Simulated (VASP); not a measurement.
Set up this calculation in VASP 6.6.1, as the native input.

```
Task                   : single point
Functional             : r2SCAN
Potentials or basis    : VASP PAW PBE potentials, release 64 (Zn, N, Sn_d)
Cutoff                 : 520 eV
k mesh                 : 2 × 2 × 2
Occupations            : fermi-dirac, width 0.069 eV
Spin                   : no spin polarisation
Dipole correction      : no
Further INCAR settings : LREAL = Auto; ALGO = Normal; EDIFF = 1e-06; NBANDS = 166
```

ZnSnN2:

```
CELL_PARAMETERS angstrom
6.41312 0.00000 0.00000
0.00000 6.41312 0.00000
0.00000 0.00000 8.62845
ATOMIC_POSITIONS crystal
Zn 0.98297 0.97226 0.00705
Zn 0.99703 0.00712 0.50365
Zn 0.99432 0.50694 0.00131
Zn 0.00694 0.49759 0.49286
Zn 0.50644 0.00421 0.99480
Zn 0.50689 0.00029 0.49324
Zn 0.50579 0.49831 0.99827
Zn 0.51447 0.51264 0.50783
N 0.00450 0.99834 0.26004
N 0.24580 0.24576 0.99645
N 0.00376 0.98980 0.74934
N 0.23209 0.23883 0.51225
N 0.99910 0.47779 0.25802
N 0.23338 0.74399 0.99733
N 0.98965 0.50136 0.74562
N 0.27318 0.70927 0.50260
N 0.48516 0.97651 0.24923
N 0.76394 0.23316 0.00217
N 0.52983 0.00728 0.74981
N 0.75123 0.26572 0.50391
N 0.50749 0.49433 0.24977
N 0.73693 0.73829 0.00814
N 0.50488 0.50693 0.74445
N 0.75504 0.76020 0.49847
Sn 0.25082 0.25133 0.24503
Sn 0.25101 0.24732 0.74492
Sn 0.25206 0.76916 0.25603
Sn 0.24184 0.74146 0.74703
Sn 0.74558 0.24782 0.25199
Sn 0.76041 0.25040 0.74705
Sn 0.74854 0.74992 0.24957
Sn 0.74245 0.75674 0.75163
```

The input as run:

POSCAR

```
ZnSnN2
1.0
    6.4131212297      0.0000000000      0.0000000000
    0.0000000000      6.4131212297      0.0000000000
    0.0000000000      0.0000000000      8.6284541642
Zn N Sn
8 16 8
Direct
   -0.0170319562     -0.0277398467      0.0070534071
   -0.0029718758      0.0071227408      0.5036469937
   -0.0056808532      0.5069392708      0.0013144881
    0.0069446683      0.4975889096      0.4928587345
    0.5064360837      0.0042088710     -0.0051994250
    0.5068893731      0.0002925253      0.4932447828
    0.5057888170      0.4983068128     -0.0017291626
    0.5144674304      0.5126419542      0.5078268849
    0.0045035793     -0.0016558240      0.2600362657
    0.2458035555      0.2457620780     -0.0035524324
    0.0037597917     -0.0101978425      0.7493350346
    0.2320901082      0.2388292604      0.5122520113
   -0.0009009653      0.4777888785      0.2580197979
    0.2333784044      0.7439927968     -0.0026696555
   -0.0103517457      0.5013554063      0.7456208120
    0.2731849184      0.7092663365      0.5026001086
    0.4851561180     -0.0234859119      0.2492279566
    0.7639398702      0.2331629087      0.0021695659
    0.5298289052      0.0072831931      0.7498078887
    0.7512267159      0.2657185073      0.5039134377
    0.5074929794      0.4943282509      0.2497701163
    0.7369283740      0.7382891778      0.0081425941
    0.5048794314      0.5069257049      0.7444496868
    0.7550445137      0.7602033121      0.4984676187
    0.2508171828      0.2513270750      0.2450292903
    0.2510133432      0.2473238760      0.7449204548
    0.2520565170      0.7691630679      0.2560269728
    0.2418432374      0.7414586174      0.7470318411
    0.7455815708      0.2478150565      0.2519938055
    0.7604060216      0.2504006930      0.7470539771
    0.7485391010      0.7499200199      0.2495734414
    0.7424508020      0.7567405677      0.7516281453
```

INCAR.step1

```
SYSTEM = ZnSnN2
  PREC = Accurate
  ENCUT = 520
  ISMEAR = -1
  SIGMA = 0.069
  LREAL = Auto
  LASPH = .True.
  NELM = 80
  NBANDS = 166
  GGA = PE
  ALGO = Normal
  EDIFF = 1E-4
  LWAVE = .True.
  LCHARG = .False.
  LUSENCCL = .False.
```

INCAR.step2

```
SYSTEM = ZnSnN2
  PREC = Accurate
  ENCUT = 520
  EDIFF = 1E-6
  ISMEAR = -1
  SIGMA = 0.069
  LREAL = Auto
  LASPH = .True.
  NELM = 80
  ALGO = Normal
  ISIF = 2
  LWAVE = .False.
  LCHARG = .False.
  METAGGA = R2SCAN
  LMIXTAU = .True.
  NBANDS = 166
  ISTART = 1
  LUSENCCL = .False.
```

KPOINTS

```
regular mesh
0
Gamma
  2 2 2
  0 0 0
```

Potentials or basis: VASP PAW PBE potentials, release 64 (Zn, N, Sn_d).

Run with:

```sh
$ cat potpaw_PBE.64/Zn/POTCAR potpaw_PBE.64/N/POTCAR potpaw_PBE.64/Sn_d/POTCAR > POTCAR
$ cp INCAR.step1 INCAR
$ mpirun -np 1 vasp_std > vasp.out
$ cp INCAR.step2 INCAR
$ mpirun -np 1 vasp_std > vasp.out
```

It gave:

* Pressure: 3.6 GPa
* Largest force: 3.143 eV/Å
* Band gap on the k mesh: 0.05 eV

Caveat: the k points lie up to 0.49 Å⁻¹ apart; the smearing spreads over this small gap; the atoms stand as in a frame of molecular dynamics; semilocal functionals underestimate gaps, and a narrow one can read as zero; the PAW data sets were made with another functional, which shifts forces and pressure a little; spin-orbit coupling is left out, which moves the levels of the heavy elements.

Wall time 3.4 min on 1 × NVIDIA H100 80GB with 1 thread of AMD EPYC 7R13 Processor (Zen 3), with other jobs on the host, peak memory 1.6 GiB.
